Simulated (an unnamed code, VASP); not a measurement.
# One calculation of Zn3Ge2P6, two programs

```xyz
11
Lattice="3.7997 2.1938 3.4327 -3.7997 2.1938 3.4327 0.0000 -4.3875 3.4327" Properties=species:S:1:pos:R:3 pbc="T T T"
Ge    0.0000    0.0000    2.6949
Ge    0.0000    0.0000    7.6033
P     1.9876   -1.1475    6.2640
P     0.0000    2.2951    6.2640
P    -1.9876   -1.1475    6.2640
P    -1.9876    1.1475    4.0341
P     1.9876    1.1475    4.0341
P     0.0000   -2.2951    4.0341
Zn    0.0000   -2.1938    1.7164
Zn    1.8998    1.0969    1.7164
Zn   -1.8998    1.0969    1.7164
```

Alike in both runs: task single point; functional PBE; dispersion D3(BJ); k mesh 3 × 3 × 3; occupations gaussian, width 0.1 eV; no spin polarisation.

|  | VASP | unnamed code |
| --- | --- | --- |
| version | VASP 6.6.1 | unnamed code |
| potentials or method | VASP PAW PBE potentials, release 64 (Ge_d, P, Zn) | scalar-relativistic, plane waves, PAW |
| plane-wave cutoff (eV) | 520 | 420 |
| valence electrons in the cell | 94 | 94 |

|  | VASP | unnamed code | unnamed code less VASP |
| --- | --- | --- | --- |
| gap on the k mesh at the Fermi level (eV) | none | none | - |
| pressure (GPa) | 20.2 | 20.0 | -0.13 |
| traceless stress, the component that is largest in VASP (GPa) | 10.72 | 10.63 | -0.084 |
| rms of the force components (eV/Å) | 0.698 | 0.703 | +0.0054 |

Atom by atom the forces differ by 0.008 eV/Å (rms over components). A gap of «none» marks a metal or a gap that the smearing closes.

The k mesh is coarse, so the values compare programs but aren't converged.

How long it took:

- unnamed code: 3.9 s of wall time on 2 threads of an Arm Neoverse V1, started by `dft run input.yaml --threads 2 --pin off --max-ram 5120MiB --backend cpu --events-out ev --progress --plain --runs-dir out`.

Each time is that of a single run on a host shared with other jobs, which can slow it. A run may also have computed things that aren't shown. The unnamed code was a development build. These times show the scale of the cost.
